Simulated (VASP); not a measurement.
# SiC (F-43m) in VASP: further runs

Runs on SiC. Level: PBE. Tasks: single point, relaxation of cell and atoms.

Everything below comes from runs of VASP 6.6.1. Logs are shortened: lines on timing, memory, paths and dates and some standing lists are left out, and cuts for length are marked.

## 1. The cell of the first run

It takes space group F-43m (No. 216, cubic). Conventional cell: a = 4.380 Å, b = 4.380 Å, c = 4.380 Å, α = 90.00°, β = 90.00°, γ = 90.00°. Within 2.5 Å of Si (site symmetry -43m) lie 4 C at 1.90 Å. C (site symmetry -43m) has 4 Si at 1.90 Å within 2.5 Å.

## 2. Single point, PBE

INCAR

```
PREC = Accurate
ENCUT = 600
EDIFF = 1E-6
ISMEAR = 0
SIGMA = 0.01
LREAL = False
LASPH = True
NELM = 120
ALGO = Normal
ISIF = 2
LWAVE = False
LCHARG = False
GGA = PE
NBANDS = 11
GGA_COMPAT = False
```

KPOINTS

```
Automatic mesh
0
Gamma
  10 10 10
```

POSCAR

```
SiC
1.0
    0.0000000000      2.1898675892      2.1898675892
    2.1898675892      0.0000000000      2.1898675892
    2.1898675892      2.1898675892      0.0000000000
Si C
1 1
Direct
    0.0000000000      0.0000000000      0.0000000000
    0.2500000000      0.2500000000      0.2500000000
```

Potentials or basis: VASP PAW PBE potentials, release 64 (Si, C).

On the command line:

```
$ cat potpaw_PBE.64/Si/POTCAR potpaw_PBE.64/C/POTCAR > POTCAR
$ mpirun -np 1 vasp_std > vasp.out
```

OUTCAR:

```text
PREC = Accurate
   ENCUT = 600
   EDIFF = 1E-6
   ISMEAR = 0
   LREAL = False
   LASPH = True
   NELM = 120
   ISIF = 2
   GGA = PE

 ion  position               nearest neighbor table
   1  0.000  0.000  0.000-   2 1.90   2 1.90   2 1.90   2 1.90
   2  0.250  0.250  0.250-   1 1.90   1 1.90   1 1.90   1 1.90

  LATTYP: Found a face centered cubic cell.
 ALAT       =     4.3797351784

  Lattice vectors:

 A1 = (   0.0000000000,   2.1898675892,   2.1898675892)
 A2 = (   2.1898675892,   0.0000000000,   2.1898675892)
 A3 = (   2.1898675892,   2.1898675892,   0.0000000000)

Analysis of symmetry for initial positions (statically):
=====================================================================
 Subroutine PRICEL returns:
 Original cell was already a primitive cell.

 Routine SETGRP: Setting up the symmetry group for a
 face centered cubic supercell.

 Subroutine GETGRP returns: Found 24 space group operations
 (whereof 24 operations were pure point group operations)
 out of a pool of 48 trial point group operations.

The static configuration has the point symmetry T_d .

Analysis of symmetry for dynamics (positions and initial velocities):
=====================================================================
 Subroutine PRICEL returns:
 Original cell was already a primitive cell.

 Routine SETGRP: Setting up the symmetry group for a
 face centered cubic supercell.

 Subroutine GETGRP returns: Found 24 space group operations
 (whereof 24 operations were pure point group operations)
 out of a pool of 48 trial point group operations.

The dynamic configuration has the point symmetry T_d .

 Subroutine INISYM returns: Found 24 space group operations
 (whereof 24 operations are pure point group operations),
 and found     1 'primitive' translations

----------------------------------------------------------------------------------------

                                     Primitive cell

  volume of cell :      21.0031

  direct lattice vectors                    reciprocal lattice vectors
     0.000000000  2.189867589  2.189867589    -0.228324307  0.228324307  0.228324307
     2.189867589  0.000000000  2.189867589     0.228324307 -0.228324307  0.228324307
     2.189867589  2.189867589  0.000000000     0.228324307  0.228324307 -0.228324307

  length of vectors
     3.096940444  3.096940444  3.096940444     0.395469301  0.395469301  0.395469301

  position of ions in fractional coordinates (direct lattice)
     0.000000000  0.000000000  0.000000000
     0.250000000  0.250000000  0.250000000

  ion indices of the primitive-cell ions
   primitive index   ion index
                 1           1
                 2           2

----------------------------------------------------------------------------------------

 KPOINTS: Automatic mesh

Automatic generation of k-mesh.
 Grid dimensions read from file:
 generate k-points for:   10   10   10

 Generating k-lattice:

  Cartesian coordinates                     Fractional coordinates (reciprocal lattice)
    -0.022832431  0.022832431  0.022832431     0.100000000  0.000000000  0.000000000
     0.022832431 -0.022832431  0.022832431     0.000000000  0.100000000  0.000000000
     0.022832431  0.022832431 -0.022832431     0.000000000  0.000000000  0.100000000

  Length of vectors
     0.039546930  0.039546930  0.039546930

  Shift w.r.t. Gamma in fractional coordinates (k-lattice)
     0.000000000  0.000000000  0.000000000

 Subroutine IBZKPT returns following result:
 ===========================================

 Found     47 irreducible k-points:

 Following reciprocal coordinates:
            Coordinates               Weight
  0.000000  0.000000  0.000000      1.000000
  0.100000  0.000000  0.000000      8.000000
  0.200000  0.000000  0.000000      8.000000
  0.300000  0.000000  0.000000      8.000000
  0.400000  0.000000  0.000000      8.000000
  0.500000  0.000000  0.000000      4.000000
[... 16 lines left out ...]
  0.300000  0.300000  0.000000      6.000000
  0.400000  0.300000  0.000000     24.000000
 [... further k-points ...]
   k-points           NKPTS =     47   k-points in BZ     NKDIM =     47   number of bands    NBANDS=     11
   number of dos      NEDOS =    301   number of ions     NIONS =      2
   total plane-waves  NPLWV =  21952
   dimension x,y,z NGX =    28 NGY =   28 NGZ =   28
   dimension x,y,z NGXF=    56 NGYF=   56 NGZF=   56
   ions per type =               1   1
   NGX,Y,Z   is equivalent  to a cutoff of  15.03, 15.03, 15.03 a.u.
   NGXF,Y,Z  is equivalent  to a cutoff of  30.06, 30.06, 30.06 a.u.
 SYSTEM =  unknown system
   PREC   = accura    normal or accurate (medium, high low for compatibility)
   ISTART =      0    job   : 0-new  1-cont  2-samecut
   ICHARG =      2    charge: 1-file 2-atom 10-const
   ISPIN  =      1    spin polarized calculation?
   LNONCOLLINEAR =      F non collinear calculations
   LSORBIT =      F    spin-orbit coupling
   LASPH  =      T    aspherical Exc in radial PAW
   ENCUT  =  600.0 eV  44.10 Ry    6.64 a.u.   6.19  6.19  6.19*2*pi/ulx,y,z
   NELM   =    120;   NELMIN=  2; NELMDL= -5     # of ELM steps
   EDIFF  = 0.1E-05   stopping-criterion for ELM
   LREAL  =      F    real-space projection
   EDIFFG = 0.1E-04   stopping-criterion for IOM
   NSW    =      0    number of steps for IOM
   IBRION =     -1    ionic relax: 0-MD 1-quasi-New 2-CG
   NFREE  =      0    steps in history (QN), initial steepest desc. (CG)
   ISIF   =      2    stress and relaxation
   ISYM   =      2    0-nonsym 1-usesym 2-fastsym
   POTIM  = 0.5000    time-step for ionic-motion
   TEBEG  =    0.0;   TEEND  =   0.0 temperature during run
   PSTRESS=    0.0 pullay stress
   NELECT =       8.0000    total number of electrons
   NUPDOWN=      -1.0000    fix difference up-down
   EMIN   =  10.00;   EMAX   =-10.00  energy-range for DOS
   EFERMI =   0.00;   METHOD = LEGACY
   ISMEAR =     0;   SIGMA  =   0.01  broadening in eV -4-tet -1-fermi 0-gaus
   EFERMI_NEDOS =   21; number of points for ismear=-14 and -15
   IALGO  =     38    algorithm
   IMIX   =      4    mixing-type and parameters
     AMIX     =   0.40;   BMIX     =  1.00
     AMIX_MAG =   1.60;   BMIX_MAG =  1.00
  volume/ion in A,a.u.               =      10.50        70.87
  Fermi-wavevector in a.u.,A,eV,Ry     =   1.186707  2.242552 19.160736  1.408274
  Thomas-Fermi vector in A             =   2.322874
   LORBIT       =      0    0 simple, 1 ext, 2 COOP (PROOUT), +10 PAW based schemes
   GGA     = PE    functional components
   LHFCALC =     F    Hartree Fock is set to
   AEXX    =    0.0000 exact exchange contribution
   IVDW    =     0    specifies the selected vdW correction
   LEPSILON=     F    determine dielectric tensor
   LRPA    =     F    only Hartree local field effects (RPA)
 non-spin polarized calculation
 Gauss-broadening in eV      SIGMA  =   0.01
  energy-cutoff  :      600.00
  volume of cell :       21.00
 maximum number of plane-waves:       725
 NGX is ok and might be reduce to    28

 number of electron       8.0000000 magnetization

 Free energy of the ion-electron system (eV)
  ---------------------------------------------------
  ext. energy  EPLUGINS =         0.00000000
  ---------------------------------------------------
  free energy    TOTEN  =       -15.06218795 eV

  energy without entropy =      -15.06218795  energy(sigma->0) =      -15.06218795

 E-fermi :   8.0344     XC(G=0): -11.2911

 val. band max:        7.9396248083   @ k =   0.0000   0.0000   0.0000
 cond. band min:       9.3106682381   @ k =   0.5000   0.5000   0.0000
 fundamental gap:      1.3710434299
 Fermi energy:         8.0344226397

 k-point     1 :       0.0000    0.0000    0.0000
  band No.  band energies     occupation
      1      -7.3468      2.00000
      2       7.9396      2.00000
      3       7.9396      2.00000
      4       7.9396      2.00000
      5      13.9983      0.00000
      6      15.1447      0.00000
      7      15.1447      0.00000
      8      15.1447      0.00000
      9      22.3601      0.00000
     10      22.3601      0.00000
     11      24.1900      0.00000

 k-point     2 :       0.1000    0.0000    0.0000
  band No.  band energies     occupation
      1      -7.1537      2.00000
      2       6.9331      2.00000
      3       7.8064      2.00000
      4       7.8064      2.00000
      5      14.2813      0.00000
      6      15.3858      0.00000
      7      15.3858      0.00000
      8      15.3995      0.00000
      9      21.4262      0.00000
     10      21.4262      0.00000
     11      24.0909      0.00000

 k-point     3 :       0.2000    0.0000    0.0000
  band No.  band energies     occupation
      1      -6.5833      2.00000
      2       4.8279      2.00000
      3       7.5006      2.00000
      4       7.5006      2.00000
      5      14.0116      0.00000
      6      15.7483      0.00000
      7      15.7483      0.00000
      8      16.5843      0.00000
      9      20.7661      0.00000
     10      20.7661      0.00000
     11      23.2146      0.00000

 k-point     4 :       0.3000    0.0000    0.0000
  band No.  band energies     occupation
      1      -5.6716      2.00000
      2       2.5378      2.00000
      3       7.1858      2.00000
      4       7.1858      2.00000
      5      13.6032      0.00000
      6      15.6303      0.00000
      7      15.6303      0.00000
      8      17.5760      0.00000
      9      21.5623      0.00000
     10      21.5623      0.00000
     11      22.9275      0.00000

 k-point     5 :       0.4000    0.0000    0.0000
  band No.  band energies     occupation
      1      -4.5470      2.00000
      2       0.5097      2.00000
      3       6.9677      2.00000
      4       6.9677      2.00000
      5      13.3310      0.00000
      6      15.2694      0.00000
      7      15.2694      0.00000
      8      17.8939      0.00000
      9      23.4555      0.00000
     10      23.4555      0.00000
     11      23.4945      0.00000
[... 211 lines left out ...]
 k-point    21 :      -0.3000    0.2000    0.0000
  band No.  band energies     occupation
      1      -4.3221      2.00000
      2       1.5708      2.00000
      3       4.1625      2.00000
      4       6.7751      2.00000
      5      13.4775      0.00000
      6      16.0719      0.00000
      7      16.6069      0.00000
      8      18.0867      0.00000
      9      20.5860      0.00000
     10      23.2360      0.00000
     11      26.8256      0.00000

 k-point    22 :      -0.2000    0.2000    0.0000
  band No.  band energies     occupation
      1      -5.3654      2.00000
      2       3.1625      2.00000
      3       4.7519      2.00000
      4       7.2926      2.00000
      5      14.4256      0.00000
      6      15.8199      0.00000
      7      16.2212      0.00000
      8      16.9760      0.00000
      9      19.4074      0.00000
     10      23.2141      0.00000
     11      26.9252      0.00000

 k-point    23 :       0.3000    0.3000    0.0000
  band No.  band energies     occupation
      1      -5.1022      2.00000
      2       3.5858      2.00000
      3       5.5988      2.00000
      4       5.5988      2.00000
      5      11.0842      0.00000
      6      13.4958      0.00000
      7      19.3280      0.00000
      8      19.3280      0.00000
      9      20.1790      0.00000
     10      24.9166      0.00000
     11      29.4716      0.00000

 k-point    24 :       0.4000    0.3000    0.0000
  band No.  band energies     occupation
      1      -4.2453      2.00000
      2       2.3763      2.00000
      3       4.8185      2.00000
      4       5.3386      2.00000
      5      10.7985      0.00000
      6      13.5027      0.00000
      7      19.4020      0.00000
      8      19.7307      0.00000
      9      21.5329      0.00000
     10      25.8801      0.00000
     11      28.9670      0.00000

 [... further k-points ...]

------------------------ aborting loop because EDIFF is reached ----------------------------------------

  FORCE on cell =-STRESS in cart. coord.  units (eV):
  Direction    XX          YY          ZZ          XY          YZ          ZX
  --------------------------------------------------------------------------------------
  -------------------------------------------------------------------------------------
  Total       -0.0240985     -0.0240985     -0.0240985      0.0000000     -0.0000000     -0.0000000
  in kB       -1.8383053     -1.8383053     -1.8383053      0.0000000     -0.0000000     -0.0000000
  external PRESSURE =      -1.8383053 kB  Pullay stress =       0.0000000 kB

 VOLUME and BASIS-vectors are now :
 -----------------------------------------------------------------------------
  energy-cutoff  :      600.00
  volume of cell :       21.00
      direct lattice vectors                 reciprocal lattice vectors
     0.000000000  2.189867589  2.189867589    -0.228324307  0.228324307  0.228324307
     2.189867589  0.000000000  2.189867589     0.228324307 -0.228324307  0.228324307
     2.189867589  2.189867589  0.000000000     0.228324307  0.228324307 -0.228324307

 POSITION                                       TOTAL-FORCE (eV/Angst)
 -----------------------------------------------------------------------------------
      0.00000      0.00000      0.00000        -0.000000     -0.000000     -0.000000
      1.09493      1.09493      1.09493         0.000000      0.000000      0.000000
 -----------------------------------------------------------------------------------
    total drift:                               -0.000000     -0.000000     -0.000000

  FREE ENERGIE OF THE ION-ELECTRON SYSTEM (eV)
  ---------------------------------------------------
  free  energy   TOTEN  =       -15.0621879477 eV

  energy  without entropy=      -15.0621879477  energy(sigma->0) =      -15.06218795
```

Run time: 14 s. Hardware: 1 thread of Intel Xeon Platinum 8259CL at 2.50GHz (Skylake/Cascade Lake), shared host; peak memory 0.15 GiB.

What came out:

```
Free energy            : -15.0622 eV
Pressure               : -0.2 GPa
Band gap on the k mesh : 1.37 eV (least direct gap 4.53 eV)
```

## 3. Relaxation of cell and atoms, PBE

INCAR

```
SYSTEM = SiC
PREC = Accurate
ENCUT = 600
EDIFF = 1E-7
ISMEAR = 0
SIGMA = 0.01
LREAL = .FALSE.
LASPH = .TRUE.
NELM = 120
ALGO = Normal
ISIF = 3
LWAVE = .FALSE.
LCHARG = .FALSE.
GGA = PE
IBRION = 2
NSW = 80
EDIFFG = -0.001
GGA_COMPAT = .FALSE.
NELMIN = 4
```

KPOINTS

```
regular mesh
0
G
  10 10 10
  0 0 0
```

POSCAR is that of step 2.

Potentials or basis: VASP PAW PBE potentials, release 64 (Si, C).

On the command line:

```
$ cat potpaw_PBE.64/Si/POTCAR potpaw_PBE.64/C/POTCAR > POTCAR
$ mpirun -np 1 vasp_std > vasp.out
```

Run time: 20 s. Hardware: 1 thread of Intel Xeon Platinum 8259CL at 2.50GHz (Skylake/Cascade Lake), shared host; peak memory 0.15 GiB.

It converged, with:

| Item | Value |
| --- | --- |
| Free energy | -15.0622 eV |
| Relaxed volume | 10.49 Å³/atom |
| Relaxed cell | a = 3.096 Å, b = 3.096 Å, c = 3.096 Å, α = 60.00°, β = 60.00°, γ = 60.00° |
| Space group after relaxing (to 0.1 Å) | F-43m (No. 216) |
| Energy gained by relaxing | 0.0 meV/atom |
| Ionic steps | 3 |
| Pressure after relaxing | 0.0 GPa |
| Band gap on the k mesh | 1.37 eV (least direct gap 4.53 eV) |

Final structure:
```xyz
2
Lattice="0.0000 2.1892 2.1892 2.1892 0.0000 2.1892 2.1892 2.1892 0.0000" Properties=species:S:1:pos:R:3 pbc="T T T"
Si    0.0000    0.0000    0.0000
C     1.0946    1.0946    1.0946
```

Levels at points of the mesh, in eV from the valence-band top:
| k point | band 1 | band 2 | band 3 | band 4 | band 5 | band 6 | band 7 | band 8 |
| --- | --- | --- | --- | --- | --- | --- | --- | --- |
| (0.00, 0.00, 0.00) | -15.29 | 0.00 | 0.00 | 0.00 | 6.07 | 7.21 | 7.21 | 7.21 |
| (0.50, 0.00, 0.00) | -11.78 | -8.46 | -1.05 | -1.05 | 5.31 | 7.17 | 7.17 | 9.98 |
| (0.50, 0.50, 0.00) | -10.34 | -7.75 | -3.16 | -3.16 | 1.37 | 4.27 | 13.87 | 13.87 |

A k mesh can miss the band edges.
